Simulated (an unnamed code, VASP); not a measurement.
# One calculation of BN, two programs

Contents of POSCAR:

```
BN
1.0
    0.0000000000      1.8048254497      1.8048254497
    1.8770184676      0.0000000000      1.8048254497
    1.8770184676      1.8048254497      0.0000000000
B N
1 1
Direct
    0.0000000000      0.0000000000      0.0000000000
    0.2500000000      0.2500000000      0.2500000000
```

Contents of INCAR.step1:

```
ALGO = Normal ; EDIFF = 1E-5
ENCUT = 1460 ; GGA = PE
GGA_COMPAT = F ; ISMEAR = 0
LASPH = T ; LCHARG = F
LREAL = F ; LWAVE = T
NBANDS = 11 ; NELM = 120
PREC = Accurate ; SIGMA = 0.01
```

Contents of INCAR.step2:

```
ALGO = Normal ; EDIFF = 1E-6
ENCUT = 1460 ; GGA_COMPAT = F
ISIF = 2 ; ISMEAR = 0
ISTART = 1 ; LASPH = T
LCHARG = F ; LMIXTAU = T
LREAL = F ; LWAVE = F
METAGGA = R2SCAN ; NBANDS = 11
NELM = 120 ; PREC = Accurate
SIGMA = 0.01
```

KPOINTS

```
k-points
0
Gamma
  12 12 12
```

Input for the unnamed code:

```yaml
crystal:
  lattice:
    - [0.0, 1.8048254497, 1.8048254497]
    - [1.8770184676, 0.0, 1.8048254497]
    - [1.8770184676, 1.8048254497, 0.0]
  atoms:
    - { symbol: B, position: [0.0, 0.0, 0.0] }
    - { symbol: "N", position: [0.25, 0.25, 0.25] }
kpoints:
  mp_grid: { grid: [12, 12, 12] }
  band_path:
    path:
      - [0.0, 0.0, 0.0]
      - [-0.5, -0.5, 0.0]
      - [-0.375, -0.375, 0.25]
      - [-0.375, 0.0, 0.375]
      - [0.0, 0.0, 0.5]
      - [-0.5, -0.25, 0.25]
      - [0.5, 0.0, 0.5]
    npoints: 1
hamiltonian:
  xc: r2scan
scf:
  occupations: { method: fixed }
  n_extra_bands: 4
output:
  forces: true
  stress: true
  eigenvalues: true
  write_density: true
  write_potential: true
  elf: true
  volumetric_format: npy
```

Change from the starting cell: uniaxial_x strain +4.0%.

Alike in both runs: task single point; functional r2SCAN; k mesh 12 × 12 × 12; no spin polarisation.

```csv
,VASP,unnamed code
version,VASP 6.6.1,unnamed code
potentials or method,"VASP PAW PBE potentials, release 64 (B_h, N_h)","plane waves, PAW"
plane-wave cutoff (eV),1460,500
occupations,"gaussian, width 0.01 eV",fixed
valence electrons in the cell,8,8
```

|  | VASP | unnamed code | unnamed code less VASP |
| --- | --- | --- | --- |
| gap on the k mesh at the Fermi level (eV) | 4.59 | 4.60 | +0.005 |
| pressure (GPa) | -14.7 | -14.3 | +0.40 |
| traceless stress, the component that is largest in VASP (GPa) | -17.23 | -17.20 | +0.034 |

VASP's potentials were made for PBE, not for r2SCAN.

How long it took:

- unnamed code: 4.9 s of wall time on 4 threads of an Intel Xeon at 2.5 GHz (Skylake/Cascade Lake), started by `dft run input.yaml --threads 4 --pin off --max-ram 4608MiB --backend cpu --events-out ev --progress --plain --runs-dir out`.

Each time is that of a single run on a shared host, so it is rough. A run may also have computed things that aren't shown. The unnamed code was a development build.
